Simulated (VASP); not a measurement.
A run of VASP 6.6.1 is set up as follows.

File INCAR:

```
  PREC = Accurate
  ENCUT = 410
  EDIFF = 1E-6
  ISMEAR = 0
  SIGMA = 0.05
  LREAL = F
  LASPH = T
  NELM = 120
  ALGO = Normal
  ISIF = 2
  LWAVE = F
  LCHARG = T
  GGA = PE
  LELF = T
  LVHAR = T
  NBANDS = 52
  GGA_COMPAT = F
```

Contents of KPOINTS:

```
Automatic mesh
0
Gamma
  1 1 15
```

The input POSCAR:

```
Ge2HS2
1.0
   21.5000000000      0.0000000000      0.0000000000
    0.0000000000     10.7000000000      0.0000000000
    0.0000000000      0.0000000000      3.5708728786
Ge S H
4 4 2
Direct
    0.3246938551      0.4342757693      0.5000000000
    0.4533593399      0.4708936504      0.0000000000
    0.5886678134      0.4593911666      0.5000000000
    0.7123712528      0.4206960391      0.0000000000
    0.2640827285      0.5435061772      0.0000000000
    0.4006014060      0.5921175527      0.5000000000
    0.5423636286      0.5947549184      0.0000000000
    0.6837969328      0.5669665377      0.5000000000
    0.7821694592      0.4717737353      0.0000000000
    0.2185345857      0.4555140983      0.0000000000
```

Potentials or basis: VASP PAW PBE potentials, release 64 (Ge_d, S, H).

Run with:

```console
$ cat potpaw_PBE.64/Ge_d/POTCAR potpaw_PBE.64/S/POTCAR potpaw_PBE.64/H/POTCAR > POTCAR
$ mpirun -np 1 vasp_std > vasp.out
```

Question: Predict the band gap on the k mesh.

Answer: 1.40 eV (least direct gap 1.47 eV).

Question: Predict the largest force.

Answer: 0.073 eV/Å.

Forces in eV/Å, atoms in the order of the input:
```
Ge   0.009 -0.001  0.000
Ge   0.009  0.007  0.000
Ge   0.007 -0.010  0.000
Ge   0.009  0.014  0.000
S   -0.053 -0.047  0.000
S   -0.002  0.000  0.000
S   -0.016  0.001  0.000
S    0.000 -0.007  0.000
H   -0.018 -0.006  0.000
H    0.054  0.049  0.000
```

The PBE single point behind this (10 atoms in its input) took 9.7 min (wall time) on one MPI rank of virtual AMD Turin. The host was shared with other jobs, which can slow a run.
